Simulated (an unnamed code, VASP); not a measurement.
**Two plane-wave programs on Sn3P4**

```
Sn P
1.0
     5.44879    0.00000    0.00000
     0.00000    5.44879    0.00000
     0.00000    0.00000    5.44879
Sn P
3 4
Direct
  0.50000 0.00000 0.00000
  0.00000 0.50000 0.00000
  0.00000 0.00000 0.50000
  0.00000 0.50000 0.50000
  0.50000 0.00000 0.50000
  0.50000 0.50000 0.00000
  0.00000 0.00000 0.00000
```

Change from the starting cell: ordered vacancies on the cation sites of rock salt (Pm-3m, No. 221).

Alike in both runs: functional PBE; k mesh 8 × 8 × 8; occupations gaussian, width 0.1 eV; no spin polarisation.

The unnamed code relaxed the structure, and its values are those at the end. VASP's run is a single point on that final structure, the one shown.

|  | VASP | unnamed code |
| --- | --- | --- |
| version | VASP 6.6.1 | unnamed code |
| potentials or method | VASP PAW PBE potentials, release 64 (Sn_d, P) | scalar-relativistic, plane waves, PAW |
| plane-wave cutoff (eV) | 520 | 420 |
| valence electrons in the cell | 62 | 62 |

|  | VASP | unnamed code | unnamed code less VASP |
| --- | --- | --- | --- |
| gap on the k mesh at the Fermi level (eV) | none | none | - |
| pressure (GPa) | 0.0 | 0.0 | +0.06 |

A gap of «none» marks a metal or a gap that the smearing closes. The functional is the same, so the differences come from potentials, cutoffs and numerics.

Run times:

|  | unnamed code | VASP |
| --- | --- | --- |
| wall time | 43 s | not given |
| run on | 1 thread | 1 core |
| processor | Arm Neoverse V2 | AMD EPYC 9R45 (Zen 5) |
| launch command | `dft run input.yaml --threads 1 --pin off --max-ram 2048MiB --backend cpu --events-out ev --progress --plain --runs-dir out` | `mpirun -np 1 vasp_std > vasp.out` |

Each time is that of a single run on a shared host, so it is rough. The unnamed code's time covers its whole relaxation, of 3 steps. The unnamed code was a development build. These times show the scale of the cost.
